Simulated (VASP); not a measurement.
Here is a VASP 6.6.1 calculation.

The input INCAR:

```
SYSTEM = Ho3N
ALGO = Normal
EDIFF = 1E-6
ENCUT = 600
GGA = PE
GGA_COMPAT = .FALSE.
ISIF = 2
ISMEAR = 0
LASPH = .TRUE.
LCHARG = .FALSE.
LMAXMIX = 6
LREAL = .FALSE.
LWAVE = .FALSE.
NBANDS = 24
NELM = 200
PREC = Accurate
SIGMA = 0.2
```

File KPOINTS:

```
k-points
0
G
  5 5 5
  0 0 0
```

POSCAR

```
Ho3N
1.0
    0.0000000000      3.5688633937      3.5688633937
    3.5688633937      0.0000000000      3.5688633937
    3.5688633937      3.5688633937      0.0000000000
Ho N
3 1
Direct
    0.5000000000      0.5000000000      0.5000000000
    0.7500000000      0.7500000000      0.7500000000
    0.2500000000      0.2500000000      0.2500000000
    0.0000000000      0.0000000000      0.0000000000
```

Potentials or basis: VASP PAW PBE potentials, release 64 (Ho_3, N), 4f in core.

Run with:

```console
$ cat potpaw_PBE.64/Ho_3/POTCAR potpaw_PBE.64/N/POTCAR > POTCAR
$ mpirun -np 1 vasp_std > vasp.out
```

Problem. Predict the band gap on the k mesh.

Solution. Zero (bands 16 and 17 overlap by 0.25 eV).

Problem. Predict the pressure.

Solution. 0.4 GPa.

Caveat: spin-orbit coupling is left out, which moves the levels of the heavy elements; the 4f electrons are frozen in the core, so they carry no moment and show no levels; the run has no spin polarisation. Spin polarisation is off, so any magnetic state and its effect on volume and gap are missing.

The PBE single point behind this (4 atoms in its input) needed 36 s of wall time on one MPI rank of Intel Xeon Platinum 8259CL (Skylake/Cascade Lake). The host was shared, so the time is rough.
